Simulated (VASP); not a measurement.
# CuI in VASP: a series of runs

CuI is run at these levels: PBE, r2SCAN; tasks: single point.

Everything below comes from runs of VASP 6.6.1. Logs are shortened: lines on timing, memory, paths and dates and some standing lists are left out, and cuts for length are marked.

## 1. The cell of the first run

It takes space group I-4m2 (No. 119, tetragonal). The conventional cell has a = 4.260 Å, b = 4.260 Å, c = 6.265 Å, α = 90.00°, β = 90.00°, γ = 90.00°. Cu (site symmetry -4m2) has 4 I at 2.64 Å within 3.5 Å. I (site symmetry -4m2) has 4 Cu at 2.64 Å within 3.5 Å.

## 2. Single point, PBE (uniaxial x strain +4.0%)

INCAR

```
ALGO = Normal ; EDIFF = 1E-7
ENCUT = 520 ; GGA = PE
ISIF = 2 ; ISMEAR = -1
LASPH = True ; LCHARG = False
LREAL = False ; LWAVE = False
NBANDS = 16 ; NELM = 80
PREC = Accurate ; SIGMA = 0.02
```

KPOINTS

```
k-points
0
Gamma
  8 8 8
```

POSCAR

```
CuI
1.0
    0.0000000000      3.0120289450      3.0120289450
    3.1325101028      0.0000000000      3.0120289450
    3.1325101028      3.0120289450      0.0000000000
Cu I
1 1
Direct
    0.0000000000      0.0000000000      0.0000000000
    0.2500000000      0.2500000000      0.2500000000
```

Potentials or basis: VASP PAW PBE potentials, release 64 (Cu, I).

Run with:

```bash
cat potpaw_PBE.64/Cu/POTCAR potpaw_PBE.64/I/POTCAR > POTCAR
mpirun -np 1 vasp_std > vasp.out
```

OUTCAR:

```text
EDIFF = 1E-7
   ENCUT = 520
   GGA = PE
   ISIF = 2
   ISMEAR = -1
   LASPH = True
   LREAL = False
   NELM = 80
   PREC = Accurate

 ion  position               nearest neighbor table
   1  0.000  0.000  0.000-   2 2.64   2 2.64   2 2.64   2 2.64
   2  0.250  0.250  0.250-   1 2.64   1 2.64   1 2.64   1 2.64

  LATTYP: Found a body centered tetragonal cell.
 ALAT       =     4.2596521843
 C/A-ratio  =     1.4707821049

  Lattice vectors:

 A1 = (   3.1325101028,   0.0000000000,   3.0120289450)
 A2 = (   3.1325101028,   0.0000000000,  -3.0120289450)
 A3 = (  -3.1325101028,   3.0120289450,   0.0000000000)

Analysis of symmetry for initial positions (statically):
=====================================================================
 Subroutine PRICEL returns:
 Original cell was already a primitive cell.

 Routine SETGRP: Setting up the symmetry group for a
 body centered tetragonal supercell.

 Subroutine GETGRP returns: Found  8 space group operations
 (whereof  8 operations were pure point group operations)
 out of a pool of 16 trial point group operations.

The static configuration has the point symmetry D_2d.

Analysis of symmetry for dynamics (positions and initial velocities):
=====================================================================
 Subroutine PRICEL returns:
 Original cell was already a primitive cell.

 Routine SETGRP: Setting up the symmetry group for a
 body centered tetragonal supercell.

 Subroutine GETGRP returns: Found  8 space group operations
 (whereof  8 operations were pure point group operations)
 out of a pool of 16 trial point group operations.

The dynamic configuration has the point symmetry D_2d.

 Subroutine INISYM returns: Found  8 space group operations
 (whereof  8 operations are pure point group operations),
 and found     1 'primitive' translations

----------------------------------------------------------------------------------------

                                     Primitive cell

  volume of cell :      56.8383

  direct lattice vectors                    reciprocal lattice vectors
     0.000000000  3.012028945  3.012028945    -0.159616405  0.166001061  0.166001061
     3.132510103  0.000000000  3.012028945     0.159616405 -0.166001061  0.166001061
     3.132510103  3.012028945  0.000000000     0.159616405  0.166001061 -0.166001061

  length of vectors
     4.259652184  4.345680374  4.345680374     0.283883957  0.283883957  0.283883957

  position of ions in fractional coordinates (direct lattice)
     0.000000000  0.000000000  0.000000000
     0.250000000  0.250000000  0.250000000

  ion indices of the primitive-cell ions
   primitive index   ion index
                 1           1
                 2           2

----------------------------------------------------------------------------------------

 KPOINTS: k-points

Automatic generation of k-mesh.
 Grid dimensions read from file:
 generate k-points for:    8    8    8

 Generating k-lattice:

  Cartesian coordinates                     Fractional coordinates (reciprocal lattice)
    -0.019952051  0.020750133  0.020750133     0.125000000  0.000000000  0.000000000
     0.019952051 -0.020750133  0.020750133     0.000000000  0.125000000  0.000000000
     0.019952051  0.020750133 -0.020750133     0.000000000  0.000000000  0.125000000

  Length of vectors
     0.035485495  0.035485495  0.035485495

  Shift w.r.t. Gamma in fractional coordinates (k-lattice)
     0.000000000  0.000000000  0.000000000

 Subroutine IBZKPT returns following result:
 ===========================================

 Found     59 irreducible k-points:

 Following reciprocal coordinates:
            Coordinates               Weight
  0.000000  0.000000  0.000000      1.000000
  0.125000  0.000000  0.000000      8.000000
  0.250000  0.000000  0.000000      8.000000
  0.375000  0.000000  0.000000      8.000000
  0.500000  0.000000  0.000000      4.000000
  0.125000  0.125000  0.000000      4.000000
[... 16 lines left out ...]
  0.250000  0.125000  0.125000      4.000000
  0.375000  0.125000  0.125000      8.000000
 [... further k-points ...]
   k-points           NKPTS =     59   k-points in BZ     NKDIM =     59   number of bands    NBANDS=     16
   number of dos      NEDOS =    301   number of ions     NIONS =      2
   total plane-waves  NPLWV =  32768
   dimension x,y,z NGX =    32 NGY =   32 NGZ =   32
   dimension x,y,z NGXF=    64 NGYF=   64 NGZF=   64
   ions per type =               1   1
   NGX,Y,Z   is equivalent  to a cutoff of  12.49, 12.24, 12.24 a.u.
   NGXF,Y,Z  is equivalent  to a cutoff of  24.98, 24.48, 24.48 a.u.
 SYSTEM =  unknown system
   PREC   = accura    normal or accurate (medium, high low for compatibility)
   ISTART =      0    job   : 0-new  1-cont  2-samecut
   ICHARG =      2    charge: 1-file 2-atom 10-const
   ISPIN  =      1    spin polarized calculation?
   LNONCOLLINEAR =      F non collinear calculations
   LSORBIT =      F    spin-orbit coupling
   LASPH  =      T    aspherical Exc in radial PAW
   ENCUT  =  520.0 eV  38.22 Ry    6.18 a.u.   7.92  8.08  8.08*2*pi/ulx,y,z
   NELM   =     80;   NELMIN=  2; NELMDL= -5     # of ELM steps
   EDIFF  = 0.1E-06   stopping-criterion for ELM
   LREAL  =      F    real-space projection
   EDIFFG = 0.1E-05   stopping-criterion for IOM
   NSW    =      0    number of steps for IOM
   IBRION =     -1    ionic relax: 0-MD 1-quasi-New 2-CG
   NFREE  =      0    steps in history (QN), initial steepest desc. (CG)
   ISIF   =      2    stress and relaxation
   ISYM   =      2    0-nonsym 1-usesym 2-fastsym
   POTIM  = 0.5000    time-step for ionic-motion
   TEBEG  =    0.0;   TEEND  =   0.0 temperature during run
   PSTRESS=    0.0 pullay stress
   NELECT =      18.0000    total number of electrons
   NUPDOWN=      -1.0000    fix difference up-down
   EMIN   =  10.00;   EMAX   =-10.00  energy-range for DOS
   EFERMI =   0.00;   METHOD = LEGACY
   ISMEAR =    -1;   SIGMA  =   0.02  broadening in eV -4-tet -1-fermi 0-gaus
   EFERMI_NEDOS =   21; number of points for ismear=-14 and -15
   IALGO  =     38    algorithm
   IMIX   =      4    mixing-type and parameters
     AMIX     =   0.40;   BMIX     =  1.00
     AMIX_MAG =   1.60;   BMIX_MAG =  1.00
  volume/ion in A,a.u.               =      28.42       191.78
  Fermi-wavevector in a.u.,A,eV,Ry     =   1.115883  2.108714 16.941911  1.245195
  Thomas-Fermi vector in A             =   2.252492
   LORBIT       =      0    0 simple, 1 ext, 2 COOP (PROOUT), +10 PAW based schemes
   GGA     = PE    functional components
   LHFCALC =     F    Hartree Fock is set to
   AEXX    =    0.0000 exact exchange contribution
   IVDW    =     0    specifies the selected vdW correction
   LEPSILON=     F    determine dielectric tensor
   LRPA    =     F    only Hartree local field effects (RPA)
 non-spin polarized calculation
  energy-cutoff  :      520.00
  volume of cell :       56.84
 maximum number of plane-waves:      1548
   NGX = 15   NGY = 17   NGZ = 17

 number of electron      18.0000016 magnetization

 Free energy of the ion-electron system (eV)
  ---------------------------------------------------
  ext. energy  EPLUGINS =         0.00000000
  ---------------------------------------------------
  free energy    TOTEN  =        -5.55855549 eV

  energy without entropy =       -5.55855549  energy(sigma->0) =       -5.55855549

 E-fermi :   4.6464     XC(G=0):  -8.8462

 val. band max:        4.2365095865   @ k =   0.0000   0.0000   0.0000
 cond. band min:       5.3048269236   @ k =   0.0000   0.0000   0.0000
 fundamental gap:      1.0683173370
 Fermi energy:         4.6463720743

 k-point     1 :       0.0000    0.0000    0.0000
  band No.  band energies     occupation
      1      -9.6879      2.00000
      2       0.6385      2.00000
      3       0.6890      2.00000
      4       0.6890      2.00000
      5       2.4322      2.00000
      6       2.4643      2.00000
[... 8 lines left out ...]
     15      13.4521      0.00000
     16      14.0411      0.00000

 k-point     2 :       0.1250    0.0000    0.0000
  band No.  band energies     occupation
      1      -9.6188      2.00000
      2       0.3751      2.00000
      3       0.6548      2.00000
      4       0.7002      2.00000
      5       2.4284      2.00000
      6       2.4569      2.00000
[... 8 lines left out ...]
     15      13.1663      0.00000
     16      13.3255      0.00000

 k-point     3 :       0.2500    0.0000    0.0000
  band No.  band energies     occupation
      1      -9.4423      2.00000
      2      -0.3160      2.00000
      3       0.6444      2.00000
      4       0.7255      2.00000
      5       2.4317      2.00000
      6       2.4489      2.00000
[... 8 lines left out ...]
     15      13.0039      0.00000
     16      13.2321      0.00000

 k-point     4 :       0.3750    0.0000    0.0000
  band No.  band energies     occupation
      1      -9.2495      2.00000
      2      -0.9754      2.00000
      3       0.6295      2.00000
      4       0.7471      2.00000
      5       2.4579      2.00000
      6       2.4605      2.00000
[... 8 lines left out ...]
     15      13.7756      0.00000
     16      13.9015      0.00000
[... 324 lines left out ...]
 k-point    22 :       0.0000    0.1250    0.1250
  band No.  band energies     occupation
      1      -9.6006      2.00000
      2       0.3071      2.00000
      3       0.6820      2.00000
      4       0.6820      2.00000
      5       2.4016      2.00000
      6       2.4747      2.00000
[... 8 lines left out ...]
     15      13.4068      0.00000
     16      14.1817      0.00000

 k-point    23 :       0.2500    0.1250    0.1250
  band No.  band energies     occupation
      1      -9.5097      2.00000
      2       0.0083      2.00000
      3       0.5604      2.00000
      4       0.7335      2.00000
      5       2.4297      2.00000
      6       2.4488      2.00000
[... 8 lines left out ...]
     15      13.1755      0.00000
     16      14.0702      0.00000

 k-point    24 :       0.3750    0.1250    0.1250
  band No.  band energies     occupation
      1      -9.3248      2.00000
      2      -0.5812      2.00000
      3       0.4504      2.00000
      4       0.7600      2.00000
      5       2.4194      2.00000
      6       2.4723      2.00000
[... 8 lines left out ...]
     15      13.6931      0.00000
     16      14.4633      0.00000

 [... further k-points ...]

------------------------ aborting loop because EDIFF is reached ----------------------------------------

  FORCE on cell =-STRESS in cart. coord.  units (eV):
  Direction    XX          YY          ZZ          XY          YZ          ZX
  --------------------------------------------------------------------------------------
  -------------------------------------------------------------------------------------
  Total       -0.3355097     -0.0752373     -0.0752373      0.0000000      0.0000000      0.0000000
  in kB       -9.4574699     -2.1208166     -2.1208166      0.0000000      0.0000000      0.0000000
  external PRESSURE =      -4.5663677 kB  Pullay stress =       0.0000000 kB

 VOLUME and BASIS-vectors are now :
 -----------------------------------------------------------------------------
  energy-cutoff  :      520.00
  volume of cell :       56.84
      direct lattice vectors                 reciprocal lattice vectors
     0.000000000  3.012028945  3.012028945    -0.159616405  0.166001061  0.166001061
     3.132510103  0.000000000  3.012028945     0.159616405 -0.166001061  0.166001061
     3.132510103  3.012028945  0.000000000     0.159616405  0.166001061 -0.166001061

 POSITION                                       TOTAL-FORCE (eV/Angst)
 -----------------------------------------------------------------------------------
      0.00000      0.00000      0.00000         0.000000      0.000000      0.000000
      1.56626      1.50601      1.50601        -0.000000     -0.000000     -0.000000
 -----------------------------------------------------------------------------------
    total drift:                               -0.000003     -0.000001     -0.000000

  FREE ENERGIE OF THE ION-ELECTRON SYSTEM (eV)
  ---------------------------------------------------
  free  energy   TOTEN  =        -5.5585554929 eV

  energy  without entropy=       -5.5585554929  energy(sigma->0) =       -5.55855549
```

Run time: 64 s. Hardware: 1 thread of Intel Xeon 8259CL, shared host; peak memory 0.21 GiB.

What came out:

- Free energy: -5.5586 eV
- Pressure: -0.5 GPa
- Band gap on the k mesh: 1.07 eV

Stress tensor (GPa, compression positive):
```
-0.95  0.00  0.00
 0.00 -0.21  0.00
 0.00  0.00 -0.21
```

Caveat: the cell differs from its parent crystal (uniaxial x strain +4.0%); spin-orbit coupling is left out, which moves the levels of the heavy elements.

## 3. Single point, PBE (epitaxial 111 strain +0.5%)

INCAR

```
SYSTEM = CuI
ALGO = Normal ; EDIFF = 1E-6
ENCUT = 520 ; GGA = PE
ISIF = 2 ; ISMEAR = -1
LASPH = .True. ; LCHARG = .False.
LREAL = .False. ; LWAVE = .False.
NBANDS = 16 ; NELM = 100
PREC = Accurate ; SIGMA = 0.02
```

KPOINTS

```
k-points
0
Gamma
  8 8 8
  0 0 0
```

POSCAR

```
CuI
1.0
   -0.0180721737      3.0090169160      3.0090169160
    3.0090169160     -0.0180721737      3.0090169160
    3.0090169160      3.0090169160     -0.0180721737
Cu I
1 1
Direct
   -0.0006676841     -0.0006676841     -0.0006676841
    0.2506676841      0.2506676841      0.2506676841
```

Potentials or basis: VASP PAW PBE potentials, release 64 (Cu, I).

Run with:

```bash
cat potpaw_PBE.64/Cu/POTCAR potpaw_PBE.64/I/POTCAR > POTCAR
mpirun -np 1 vasp_std > vasp.out
```

OUTCAR:

```text
SYSTEM = CuI
   EDIFF = 1E-6
   ENCUT = 520
   GGA = PE
   ISIF = 2
   ISMEAR = -1
   LASPH = .True.
   LREAL = .False.
   NELM = 100
   PREC = Accurate

 ion  position               nearest neighbor table
   1  0.999  0.999  0.999-   2 2.61   2 2.61   2 2.61   2 2.61
   2  0.251  0.251  0.251-   1 2.61   1 2.61   1 2.61   1 2.61

  LATTYP: Found a trigonal (rhomboedric) cell.
 ALAT       =     4.2554309071
 COS(alpha) =     0.4939850844

  Lattice vectors:

[... 643 lines left out ...]

  FORCE on cell =-STRESS in cart. coord.  units (eV):
  Direction    XX          YY          ZZ          XY          YZ          ZX
  --------------------------------------------------------------------------------------
  -------------------------------------------------------------------------------------
  Total        0.2970724      0.2970724      0.2970724      0.0454761      0.0454761      0.0454761
  in kB        8.6571301      8.6571301      8.6571301      1.3252421      1.3252421      1.3252421
  external PRESSURE =       8.6571301 kB  Pullay stress =       0.0000000 kB

 VOLUME and BASIS-vectors are now :
 -----------------------------------------------------------------------------
  energy-cutoff  :      520.00
  volume of cell :       54.98
      direct lattice vectors                 reciprocal lattice vectors
    -0.018072174  3.009016916  3.009016916    -0.164677669  0.165672700  0.165672700
     3.009016916 -0.018072174  3.009016916     0.165672700 -0.164677669  0.165672700
     3.009016916  3.009016916 -0.018072174     0.165672700  0.165672700 -0.164677669

 POSITION                                       TOTAL-FORCE (eV/Angst)
 -----------------------------------------------------------------------------------
      5.99596      5.99596      5.99596        -0.000474     -0.000474     -0.000474
      1.50400      1.50400      1.50400         0.000474      0.000474      0.000474
 -----------------------------------------------------------------------------------
    total drift:                                0.000245      0.000245      0.000245

  FREE ENERGIE OF THE ION-ELECTRON SYSTEM (eV)
  ---------------------------------------------------
  free  energy   TOTEN  =        -5.5585483856 eV

  energy  without entropy=       -5.5585483856  energy(sigma->0) =       -5.55854839
```

It took 64 s on 1 thread of Intel Xeon 8259CL, shared host; peak memory 0.21 GiB.

What came out:

- Free energy: -5.5585 eV
- Pressure: 0.9 GPa
- Band gap on the k mesh: 1.17 eV

Caveat: the cell differs from its parent crystal (epitaxial 111 strain +0.5%); spin-orbit coupling is left out, which moves the levels of the heavy elements.

(Continued in part 2 of 4.)
